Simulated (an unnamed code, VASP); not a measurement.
**One calculation of Mn, two programs**

Contents of INCAR:

```
SYSTEM = Mn
PREC = Accurate
ENCUT = 520
EDIFF = 1E-8
ISMEAR = -1
SIGMA = 0.03
LREAL = .False.
LASPH = .True.
NELM = 150
ALGO = Normal
ISIF = 2
LWAVE = .False.
LCHARG = .False.
ISPIN = 2
MAGMOM = 4
LORBIT = 11
LMAXMIX = 4
GGA = PE
LEFG = .True.
NBANDS = 16
```

Contents of KPOINTS:

```
Automatic mesh
0
Gamma
  19 19 19
  0 0 0
```

Contents of POSCAR:

```
Mn
1.0
   -1.5405000000      1.5405000000      1.5405000000
    1.5405000000     -1.5405000000      1.5405000000
    1.5405000000      1.5405000000     -1.5405000000
Mn
1
Direct
    0.0000000000      0.0000000000      0.0000000000
```

Input for the unnamed code:

```yaml
crystal:
  lattice:
    - [-1.5405, 1.5405, 1.5405]
    - [1.5405, -1.5405, 1.5405]
    - [1.5405, 1.5405, -1.5405]
  atoms:
    - { symbol: Mn, position: [0.0, 0.0, 0.0], spin: 4.0 }
magnetization:
  spin_polarized: true
kpoints:
  mp_grid: { grid: [19, 19, 19] }
  band_path:
    path:
      - [0.0, 0.0, 0.0]
      - [0.5, -0.5, 0.5]
      - [0.0, 0.0, 0.5]
      - [0.0, 0.0, 0.0]
      - [0.25, 0.25, 0.25]
      - [0.5, -0.5, 0.5]
      - [0.25, 0.25, 0.25]
      - [0.0, 0.0, 0.5]
    npoints: 8
scf:
  occupations: { method: fermi_dirac, width: 0.03 }
hamiltonian:
  xc: pbe
  pseudopotentials: { kind: all_electron, datasets: crystal }
output:
  forces: true
  stress: true
  eigenvalues: true
  efg: { contact_densities: true }
```

Alike in both runs: task electric field gradients; functional PBE; k mesh 19 × 19 × 19; occupations fermi-dirac, width 0.03 eV; collinear spin.

|  | VASP | unnamed code |
| --- | --- | --- |
| version | VASP 6.6.1 | unnamed code |
| potentials or method | VASP PAW PBE potentials, release 64 (Mn_pv), cutoff 520 eV | all-electron PAW with datasets made for the crystal, scalar-relativistic |

|  | VASP | unnamed code | unnamed code less VASP |
| --- | --- | --- | --- |
| pressure (GPa) | -15.3 | -17.1 | -1.84 |
| net moment per atom (μB) | 2.79 | 2.69 | -0.099 |
| size of the moment on the site where the two differ most (μB) | 2.73 | 2.65 | -0.085 |

Site moments also hang on the region over which each program counts them. The unnamed code ran all-electron here, and VASP with PAW potentials. The unnamed code's warnings: band levels unverified.
